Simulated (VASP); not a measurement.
# Cu16B (a cell with a defect) in VASP: single point with PBE

Aim: the single point of Cu16B (a cell with a defect) with PBE.

Everything below comes from runs of VASP 6.6.1. Logs are shortened: lines on timing, memory, paths and dates and some standing lists are left out, and cuts for length are marked.

## 1. The cell of the first run

The cell holds a defect, 17 atoms: a = 6.318 Å, b = 6.318 Å, c = 6.318 Å, α = 109.47°, β = 109.47°, γ = 109.47°.

## 2. Single point, PBE

The input, INCAR:

```
SYSTEM = Cu16B
  PREC = Accurate
  ENCUT = 520
  EDIFF = 1E-6
  ISMEAR = -1
  SIGMA = 0.5
  LREAL = Auto
  LASPH = .TRUE.
  NELM = 100
  ALGO = Normal
  ISIF = 2
  LWAVE = .FALSE.
  LCHARG = .TRUE.
  GGA = PE
  LELF = .TRUE.
  LVHAR = .TRUE.
  NBANDS = 104
```

The input, KPOINTS:

```
Automatic mesh
0
G
  4 4 4
  0 0 0
```

The input, POSCAR:

```
Cu16B
1.0
   -3.6474642300      3.6474642300      3.6474642300
    3.6474642300     -3.6474642300      3.6474642300
    3.6474642300      3.6474642300     -3.6474642300
Cu B
16 1
Direct
    0.0013502531      0.0007561418      0.0005565510
    0.0015314749      0.2508948525      0.7507001652
    0.0013993283      0.5008942884      0.5006845537
    0.0015118723      0.7508827578      0.2506907381
    0.2514625071      0.0009194059      0.7506508158
    0.2330287417      0.2324945350      0.5005755738
    0.2331333349      0.5008508336      0.2323266101
    0.2514826581      0.7508916681      0.0007091228
    0.5014894964      0.0009178980      0.5006878436
    0.5013751704      0.2324948091      0.2322288710
    0.5015037529      0.5009097786      0.0006271480
    0.5013679051      0.7692737538      0.7690202900
    0.7514420505      0.0009059719      0.2506518069
    0.7515038742      0.2508837489      0.0007229680
    0.7698996681      0.5008158778      0.7691054177
    0.7698418197      0.7693000734      0.5006105296
    0.5016068382      0.5009580313      0.5008028550
```

Potentials or basis: VASP PAW PBE potentials, release 64 (Cu, B).

Launch:

```console
> cat potpaw_PBE.64/Cu/POTCAR potpaw_PBE.64/B/POTCAR > POTCAR
> mpirun -np 1 vasp_std > vasp.out
```

OUTCAR:

```text
SYSTEM = Cu16B
   PREC = Accurate
   ENCUT = 520
   EDIFF = 1E-6
   ISMEAR = -1
   LREAL = Auto
   LASPH = .TRUE.
   NELM = 100
   ISIF = 2
   GGA = PE

 ion  position               nearest neighbor table
   1  0.001  0.001  0.001-  14 2.58   2 2.58   8 2.58  13 2.58   4 2.58   5 2.58  15 2.58  16 2.58
                            12 2.58   6 2.58  10 2.58   7 2.58
   2  0.002  0.251  0.751-  15 2.49  16 2.49   6 2.49   7 2.49   5 2.58  11 2.58   1 2.58   8 2.58
                             3 2.58   9 2.58  13 2.58  14 2.58
   3  0.001  0.501  0.501-  14 2.58   4 2.58  13 2.58   2 2.58   8 2.58   5 2.58  15 2.58  12 2.58
                            16 2.58   6 2.58  10 2.58   7 2.58
   4  0.002  0.751  0.251-  15 2.49  16 2.49   6 2.49   7 2.49   8 2.58   5 2.58   9 2.58   3 2.58
                            14 2.58   1 2.58  11 2.58  13 2.58
   5  0.251  0.001  0.751-  12 2.49  10 2.49  16 2.49   6 2.49   2 2.58   4 2.58   9 2.58  11 2.58
                             1 2.58   3 2.58  14 2.58   8 2.58
   6  0.233  0.232  0.501-  17 1.96  13 2.49   4 2.49   2 2.49   5 2.49   1 2.58   3 2.58   9 2.58
                            11 2.58   7 2.77  10 2.77  12 2.77  15 2.77
   7  0.233  0.501  0.232-  17 1.96   2 2.49  14 2.49   4 2.49   8 2.49   9 2.58  11 2.58   3 2.58
                             1 2.58  10 2.77   6 2.77  12 2.77  16 2.77
   8  0.251  0.751  0.001-  12 2.49  15 2.49  10 2.49   7 2.49   4 2.58  13 2.58   9 2.58   2 2.58
                             1 2.58  11 2.58   3 2.58   5 2.58
   9  0.501  0.001  0.501-   4 2.58   8 2.58  13 2.58   5 2.58  14 2.58   2 2.58  15 2.58  16 2.58
                            12 2.58  10 2.58   6 2.58   7 2.58
  10  0.501  0.232  0.232-  17 1.96   5 2.49   8 2.49  14 2.49  13 2.49  11 2.58   1 2.58   3 2.58
                             9 2.58   7 2.77   6 2.77  16 2.77  15 2.77
  11  0.502  0.501  0.001-   2 2.58   5 2.58  13 2.58   8 2.58   4 2.58  14 2.58  15 2.58  12 2.58
                            16 2.58  10 2.58   6 2.58   7 2.58
  12  0.501  0.769  0.769-  17 1.96   5 2.49   8 2.49  14 2.49  13 2.49   3 2.58  11 2.58   9 2.58
                             1 2.58   7 2.77   6 2.77  16 2.77  15 2.77
  13  0.751  0.001  0.251-  16 2.49   6 2.49  12 2.49  10 2.49  14 2.58   8 2.58   3 2.58   9 2.58
                            11 2.58   1 2.58   2 2.58   4 2.58
  14  0.752  0.251  0.001-  15 2.49  12 2.49   7 2.49  10 2.49  13 2.58   3 2.58   1 2.58   4 2.58
                            11 2.58   9 2.58   5 2.58   2 2.58
  15  0.770  0.501  0.769-  17 1.96  14 2.49   2 2.49   8 2.49   4 2.49   9 2.58  11 2.58   3 2.58
                             1 2.58   6 2.77  10 2.77  16 2.77  12 2.77
  16  0.770  0.769  0.501-  17 1.96  13 2.49   4 2.49   2 2.49   5 2.49   1 2.58   3 2.58   9 2.58
                            11 2.58   7 2.77  10 2.77  12 2.77  15 2.77
  17  0.502  0.501  0.501-  15 1.96  16 1.96  12 1.96  10 1.96   6 1.96   7 1.96

  LATTYP: Found a body centered cubic cell.
 ALAT       =     7.2949284600

  Lattice vectors:

 A1 = (  -3.6474642300,   3.6474642300,   3.6474642300)
 A2 = (   3.6474642300,  -3.6474642300,   3.6474642300)
 A3 = (   3.6474642300,   3.6474642300,  -3.6474642300)

Analysis of symmetry for initial positions (statically):
=====================================================================
 Subroutine PRICEL returns:
 Original cell was already a primitive cell.

 Routine SETGRP: Setting up the symmetry group for a
 body centered cubic supercell.

 Subroutine GETGRP returns: Found  1 space group operations
 (whereof  1 operations were pure point group operations)
 out of a pool of 48 trial point group operations.

The static configuration has the point symmetry C_1 .

Analysis of symmetry for dynamics (positions and initial velocities):
=====================================================================
 Subroutine PRICEL returns:
 Original cell was already a primitive cell.

 Routine SETGRP: Setting up the symmetry group for a
 body centered cubic supercell.

 Subroutine GETGRP returns: Found  1 space group operations
 (whereof  1 operations were pure point group operations)
 out of a pool of 48 trial point group operations.

The dynamic configuration has the point symmetry C_1 .

 Subroutine INISYM returns: Found  1 space group operations
 (whereof  1 operations are pure point group operations),
 and found     1 'primitive' translations

----------------------------------------------------------------------------------------

                                     Primitive cell

  volume of cell :     194.1034

  direct lattice vectors                    reciprocal lattice vectors
    -3.647464230  3.647464230  3.647464230     0.000000000  0.137081536  0.137081536
     3.647464230 -3.647464230  3.647464230     0.137081536  0.000000000  0.137081536
     3.647464230  3.647464230 -3.647464230     0.137081536  0.137081536  0.000000000

  length of vectors
[... 55 lines left out ...]

  Length of vectors
     0.048465642  0.048465642  0.048465642

  Shift w.r.t. Gamma in fractional coordinates (k-lattice)
     0.000000000  0.000000000  0.000000000

 Subroutine IBZKPT returns following result:
 ===========================================

 Found     36 irreducible k-points:

 Following reciprocal coordinates:
            Coordinates               Weight
  0.000000  0.000000  0.000000      1.000000
  0.250000  0.000000  0.000000      2.000000
  0.000000  0.250000  0.000000      2.000000
  0.000000  0.000000  0.250000      2.000000
  0.250000  0.000000 -0.250000      2.000000
  0.250000 -0.250000  0.000000      2.000000
[... 16 lines left out ...]
  0.000000  0.500000 -0.250000      2.000000
 -0.250000  0.500000 -0.250000      2.000000
 [... further k-points ...]
   k-points           NKPTS =     36   k-points in BZ     NKDIM =     36   number of bands    NBANDS=    104
   number of dos      NEDOS =    301   number of ions     NIONS =     17
   total plane-waves  NPLWV = 110592
   dimension x,y,z NGX =    48 NGY =   48 NGZ =   48
   dimension x,y,z NGXF=    96 NGYF=   96 NGZF=   96
   ions per type =              16   1
   NGX,Y,Z   is equivalent  to a cutoff of  12.63, 12.63, 12.63 a.u.
   NGXF,Y,Z  is equivalent  to a cutoff of  25.26, 25.26, 25.26 a.u.
 SYSTEM =  Cu16B
   PREC   = accura    normal or accurate (medium, high low for compatibility)
   ISTART =      0    job   : 0-new  1-cont  2-samecut
   ICHARG =      2    charge: 1-file 2-atom 10-const
   ISPIN  =      1    spin polarized calculation?
   LNONCOLLINEAR =      F non collinear calculations
   LSORBIT =      F    spin-orbit coupling
   LASPH  =      T    aspherical Exc in radial PAW
   ENCUT  =  520.0 eV  38.22 Ry    6.18 a.u.  11.75 11.75 11.75*2*pi/ulx,y,z
   NELM   =    100;   NELMIN=  2; NELMDL= -5     # of ELM steps
   EDIFF  = 0.1E-05   stopping-criterion for ELM
   LREAL  =      T    real-space projection
   EDIFFG = 0.1E-04   stopping-criterion for IOM
   NSW    =      0    number of steps for IOM
   IBRION =     -1    ionic relax: 0-MD 1-quasi-New 2-CG
   NFREE  =      0    steps in history (QN), initial steepest desc. (CG)
   ISIF   =      2    stress and relaxation
   ISYM   =      2    0-nonsym 1-usesym 2-fastsym
   POTIM  = 0.5000    time-step for ionic-motion
   TEBEG  =    0.0;   TEEND  =   0.0 temperature during run
   PSTRESS=    0.0 pullay stress
   NELECT =     179.0000    total number of electrons
   NUPDOWN=      -1.0000    fix difference up-down
   EMIN   =  10.00;   EMAX   =-10.00  energy-range for DOS
   EFERMI =   0.00;   METHOD = LEGACY
   ISMEAR =    -1;   SIGMA  =   0.50  broadening in eV -4-tet -1-fermi 0-gaus
   EFERMI_NEDOS =   21; number of points for ismear=-14 and -15
   IALGO  =     38    algorithm
   IMIX   =      4    mixing-type and parameters
     AMIX     =   0.40;   BMIX     =  1.00
     AMIX_MAG =   1.60;   BMIX_MAG =  1.00
  volume/ion in A,a.u.               =      11.42        77.05
  Fermi-wavevector in a.u.,A,eV,Ry     =   1.593486  3.011251 34.547863  2.539196
  Thomas-Fermi vector in A             =   2.691708
   LORBIT       =      0    0 simple, 1 ext, 2 COOP (PROOUT), +10 PAW based schemes
   GGA     = PE    functional components
   LHFCALC =     F    Hartree Fock is set to
   AEXX    =    0.0000 exact exchange contribution
   IVDW    =     0    specifies the selected vdW correction
   LEPSILON=     F    determine dielectric tensor
   LRPA    =     F    only Hartree local field effects (RPA)
 non-spin polarized calculation
  energy-cutoff  :      520.00
  volume of cell :      194.10
 maximum number of plane-waves:      5244
 NGX is ok and might be reduce to    48

 number of electron     178.9999937 magnetization

 Free energy of the ion-electron system (eV)
  ---------------------------------------------------
  ext. energy  EPLUGINS =         0.00000000
  ---------------------------------------------------
  free energy    TOTEN  =       -67.19212814 eV

  energy without entropy =      -61.35651139  energy(sigma->0) =      -64.27431977

 E-fermi :   7.9208     XC(G=0): -12.7597

 val. band max:        7.7912110230   @ k =   0.5000   0.5000   0.2500
 cond. band min:       7.9210029124   @ k =   0.2500   0.0000  -0.2500
 fundamental gap:      0.1297918893
 Fermi energy:         7.9207654380

 k-point     1 :       0.0000    0.0000    0.0000
  band No.  band energies     occupation
      1      -2.6156      2.00000
      2       0.1213      2.00000
      3       1.9014      1.99999
      4       1.9014      1.99999
      5       1.9014      1.99999
      6       2.6369      1.99995
[... 2485 lines left out ...]
    100      12.0903      0.00048
    101      12.1290      0.00044

 [... further k-points ...]

 [bands above 101 left out]

------------------------ aborting loop because EDIFF is reached ----------------------------------------

  FORCE on cell =-STRESS in cart. coord.  units (eV):
  Direction    XX          YY          ZZ          XY          YZ          ZX
  --------------------------------------------------------------------------------------
  -------------------------------------------------------------------------------------
  Total        9.6077624      9.6089743      9.6093342     -0.0004489      0.0006866     -0.0000376
  in kB       79.3048452     79.3148485     79.3178190     -0.0037052      0.0056676     -0.0003101
  external PRESSURE =      79.3125042 kB  Pullay stress =       0.0000000 kB

 VOLUME and BASIS-vectors are now :
 -----------------------------------------------------------------------------
  energy-cutoff  :      520.00
  volume of cell :      194.10
      direct lattice vectors                 reciprocal lattice vectors
    -3.647464230  3.647464230  3.647464230     0.000000000  0.137081536  0.137081536
     3.647464230 -3.647464230  3.647464230     0.137081536  0.000000000  0.137081536
     3.647464230  3.647464230 -3.647464230     0.137081536  0.137081536  0.000000000

 POSITION                                       TOTAL-FORCE (eV/Angst)
 -----------------------------------------------------------------------------------
     -0.00014      0.00420      0.00565         0.000338      0.000556      0.000790
      3.64770      1.82861     -1.81744         0.000164     -0.000076      0.000114
      3.64812      0.00434      0.00587        -0.000236      0.000522      0.000578
      3.64769     -1.81892      1.82995         0.000234      0.000069      0.000307
      1.82413      3.65182     -1.81742         0.000016      0.000395      0.000150
      1.82388      1.82778     -0.12785         0.000106      0.000328     -0.018833
[... 9 lines left out ...]
      1.82398      1.82794      3.78801        -0.000175     -0.000294      0.018279
      1.82429      1.82903      1.83016        -0.000141     -0.002472     -0.002382
 -----------------------------------------------------------------------------------
    total drift:                                0.000397      0.001315      0.002622

  FREE ENERGIE OF THE ION-ELECTRON SYSTEM (eV)
  ---------------------------------------------------
  free  energy   TOTEN  =       -67.1921281442 eV

  energy  without entropy=      -61.3565113879  energy(sigma->0) =      -64.27431977
```

It took 36 min on 1 thread of Intel Xeon Platinum 8124M at 3.00GHz (Skylake/Cascade Lake), shared host; peak memory 0.62 GiB.

Results:

```
Free energy            : -67.1921 eV
Pressure               : 7.9 GPa
Largest force          : 0.019 eV/Å
Band gap on the k mesh : zero (an odd number of electrons rules out a gap without spin polarisation)
```

Forces in eV/Å, atoms in the order of the input:
```
Cu   0.000  0.001  0.001
Cu   0.000  0.000  0.000
Cu   0.000  0.001  0.001
Cu   0.000  0.000  0.000
Cu   0.000  0.000  0.000
Cu   0.000  0.000 -0.019
Cu   0.000 -0.019  0.000
Cu   0.000  0.000  0.000
Cu   0.000  0.000  0.000
Cu  -0.019  0.000  0.000
Cu   0.000  0.000  0.000
Cu   0.019  0.001  0.000
Cu   0.000  0.001  0.000
Cu   0.000  0.000  0.000
Cu   0.000  0.018  0.000
Cu   0.000  0.000  0.018
B    0.000 -0.002 -0.002
```

Caveat: so wide a smearing shifts energies and pressures.

The gap in the log of VASP goes by the Fermi energy; the results here count the filled bands.